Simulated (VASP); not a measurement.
Input of a VASP 6.6.1 run:

INCAR

```
SYSTEM = HfB5C2
ALGO = Normal
EDIFF = 1E-6
ENCUT = 600
GGA = PE
GGA_COMPAT = .False.
ISIF = 2
ISMEAR = 0
LASPH = .True.
LCHARG = .False.
LREAL = .False.
LWAVE = .False.
NBANDS = 26
NELM = 120
PREC = Accurate
SIGMA = 0.1
```

File KPOINTS:

```
k-points
0
Gamma
  6 6 2
  0 0 0
```

The input POSCAR:

```
HfB5C2
1.0
    2.8777331670      0.0000000000      0.0000000000
    0.0000000000      2.8777331670      0.0000000000
    0.0000000000      0.0000000000      7.7833411906
Hf B C
1 5 2
Direct
    0.5000000000      0.5000000000      0.6763303966
    0.0000000000      0.0000000000      0.8528906734
    0.5000000000      0.0000000000      0.4099463555
    0.0000000000      0.5000000000      0.4099463555
    0.5000000000      0.0000000000      0.9846965761
    0.0000000000      0.5000000000      0.9846965761
    0.5000000000      0.5000000000      0.1006766023
    0.5000000000      0.5000000000      0.2933386244
```

Potentials or basis: VASP PAW PBE potentials, release 64 (Hf_pv, B, C).

Launch:

```sh
$ cat potpaw_PBE.64/Hf_pv/POTCAR potpaw_PBE.64/B/POTCAR potpaw_PBE.64/C/POTCAR > POTCAR
$ mpirun -np 1 vasp_std > vasp.out
```

Q: Estimate the band gap on the k mesh.

A: Zero (an odd number of electrons rules out a gap without spin polarisation).

Q: Estimate the largest force.

A: 0.036 eV/Å.

Stress tensor (GPa, compression positive):
```
-0.26  0.00  0.00
 0.00 -0.26  0.00
 0.00  0.00 -0.48
```

Caveat: the k points lie up to 0.40 Å⁻¹ apart, too coarse for converged energies and pressures of a metal; spin-orbit coupling is left out, which moves the levels of the heavy elements; an odd number of electrons without spin polarisation forces a metal; a magnetic or distorted state may lie lower.

Time and hardware: the PBE single point behind this (8 atoms in its input) needed 26 s of wall time on one MPI rank of Intel Xeon 8481C. The host was shared with other jobs, which can slow a run.
